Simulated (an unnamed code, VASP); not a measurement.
InAs in VASP and in the unnamed code

File INCAR:

```
SYSTEM = InAs
PREC     = Accurate       ! precision mode
ENCUT    = 500            ! plane-wave cutoff, eV
EDIFF    = 1E-6           ! SCF threshold, eV
ISMEAR   = 0              ! smearing method
SIGMA    = 0.01           ! smearing width, eV
LREAL    = .FALSE.        ! projectors in reciprocal space
LASPH    = .TRUE.         ! aspherical terms in the spheres
NELM     = 120            ! most SCF steps
ALGO     = Normal         ! electronic algorithm
ISIF     = 2              ! what is computed and relaxed
LWAVE    = .FALSE.        ! write WAVECAR
LCHARG   = .FALSE.        ! write CHGCAR
GGA      = PS             ! functional
NBANDS   = 16             ! bands
GGA_COMPAT= .FALSE.
```

Contents of KPOINTS:

```
Automatic mesh
0
G
  10 10 10
  0 0 0
```

The input POSCAR:

```
InAs
1.0
   -0.0155421358      3.0287931684      3.0602285043
    3.0287931684     -0.0155421358      3.0602285043
    3.0132510326      3.0132510326      0.0000000000
In As
1 1
Direct
   -0.0008790621     -0.0008790621      0.0008790621
    0.2508790621      0.2508790621      0.2491209379
```

Input for the unnamed code:

```yaml
crystal:
  lattice:
    - [-0.0155421358, 3.0287931684, 3.0602285043]
    - [3.0287931684, -0.0155421358, 3.0602285043]
    - [3.0132510326, 3.0132510326, 0.0]
  atoms:
    - { symbol: In, position: [-0.0008790621, -0.0008790621, 0.0008790621] }
    - { symbol: As, position: [0.2508790621, 0.2508790621, 0.2491209379] }
basis:
  ecutwfc: 420
kpoints:
  mp_grid: { grid: [10, 10, 10] }
  band_path:
    path:
      - [0.0, 0.0, 0.0]
      - [0.0, 0.0, 0.0]
      - [0.0, 0.0, 0.0]
      - [0.0, 0.0, 0.0]
      - [0.0, 0.0, 0.0]
      - [0.0, 0.0, 0.0]
      - [0.0, 0.0, 0.0]
      - [0.0, 0.0, 0.0]
      - [0.0, 0.0, 0.0]
      - [0.0, 0.0, 0.0]
      - [0.0, 0.0, 0.0]
      - [0.0, 0.0, 0.0]
      - [0.0, 0.0, 0.0]
      - [0.0, 0.0, 0.0]
      - [0.0, 0.0, 0.0]
      - [0.0, 0.0, 0.0]
      - [0.0, 0.0, 0.0]
      - [0.0, 0.0, 0.0]
      - [0.0, 0.0, 0.0]
      - [0.0, 0.0, 0.0]
      - [0.0, 0.0, 0.0]
      - [0.0, 0.0, 0.0]
      - [0.0, 0.0, 0.0]
      - [0.0, 0.0, 0.0]
      - [0.0, 0.0, 0.0]
      - [0.0, 0.0, 0.0]
      - [0.3, 0.3, 0.0]
      - [0.3166666667, 0.3166666667, 0.0]
      - [0.3333333333, 0.3333333333, 0.0]
      - [0.35, 0.35, 0.0]
      - [0.3666666667, 0.3666666667, 0.0]
      - [0.3833333333, 0.3833333333, 0.0]
      - [0.4, 0.4, 0.0]
      - [0.4166666667, 0.4166666667, 0.0]
      - [0.4333333333, 0.4333333333, 0.0]
      - [0.45, 0.45, 0.0]
      - [0.4666666667, 0.4666666667, 0.0]
      - [0.4833333333, 0.4833333333, 0.0]
      - [0.5, 0.5, 0.0]
      - [0.0, 0.3, 0.3]
      - [0.0, 0.3166666667, 0.3166666667]
      - [0.0, 0.3333333333, 0.3333333333]
      - [0.0, 0.35, 0.35]
      - [0.0, 0.3666666667, 0.3666666667]
      - [0.0, 0.3833333333, 0.3833333333]
      - [0.0, 0.4, 0.4]
      - [0.0, 0.4166666667, 0.4166666667]
      - [0.0, 0.4333333333, 0.4333333333]
      - [0.0, 0.45, 0.45]
      - [0.0, 0.4666666667, 0.4666666667]
      - [0.0, 0.4833333333, 0.4833333333]
      - [0.0, 0.5, 0.5]
      - [0.5, 0.5, 0.5]
      - [0.5, 0.5, 0.5]
      - [0.5, 0.5, 0.5]
      - [0.5, 0.5, 0.5]
      - [0.5, 0.5, 0.5]
      - [0.5, 0.5, 0.5]
      - [0.5, 0.5, 0.5]
      - [0.5, 0.5, 0.5]
      - [0.5, 0.5, 0.5]
      - [0.5, 0.5, 0.5]
      - [0.5, 0.5, 0.5]
      - [0.5, 0.5, 0.5]
      - [0.5, 0.5, 0.5]
      - [0.0, 0.0, 0.5]
      - [0.0, 0.0, 0.5]
      - [0.0, 0.0, 0.5]
      - [0.0, 0.0, 0.5]
      - [0.0, 0.0, 0.5]
      - [0.0, 0.0, 0.5]
      - [0.0, 0.0, 0.5]
      - [0.0, 0.0, 0.5]
      - [0.0, 0.0, 0.5]
      - [0.0, 0.0, 0.5]
      - [0.0, 0.0, 0.5]
      - [0.0, 0.0, 0.5]
      - [0.0, 0.0, 0.5]
    npoints: 1
hamiltonian:
  xc: pbesol
  pseudopotentials: { kind: paw }
scf:
  occupations: { method: gaussian, width: 0.01 }
  n_extra_bands: 5
output:
  eigenvalues: true
```

Alike in both runs: task single point; functional PBEsol; k mesh 10 × 10 × 10; occupations gaussian, width 0.01 eV; no spin polarisation.

|  | VASP | unnamed code |
| --- | --- | --- |
| version | VASP 6.6.1 | unnamed code |
| potentials or method | VASP PAW PBE potentials, release 64 (In_d, As), cutoff 500 eV | scalar-relativistic, plane waves, PAW |
| valence electrons in the cell | 18 | 28 |

|  | VASP | unnamed code | unnamed code less VASP |
| --- | --- | --- | --- |
| gap on the k mesh at the Fermi level (eV) | 0.07 | 0.07 | 0.000 |
| least direct gap on the mesh (eV) | 0.07 | 0.07 | 0.000 |

VASP's potentials were made for PBE, not for PBEsol. The functional is the same, so the differences come from potentials, cutoffs and numerics. VASP's potentials hold 18 valence electrons a cell and the unnamed code's 28, so a difference there can come from the potentials and not from the codes.

Run times:

|  | VASP | unnamed code |
| --- | --- | --- |
| wall time | not given | 7.5 s |
| run on | 1 core | 4 threads |
| processor | Intel Xeon 8259CL | Intel Xeon Platinum 8259CL (Skylake/Cascade Lake) |
| launch command | `mpirun -np 1 vasp_std > vasp.out` | `dft run input.yaml --threads 4 --pin off --max-ram 8192MiB --backend cpu --events-out ev --progress --plain --runs-dir out` |

Each time is that of a single run on a shared host, so it is rough. A time includes anything else that the run computed. The unnamed code was a development build.
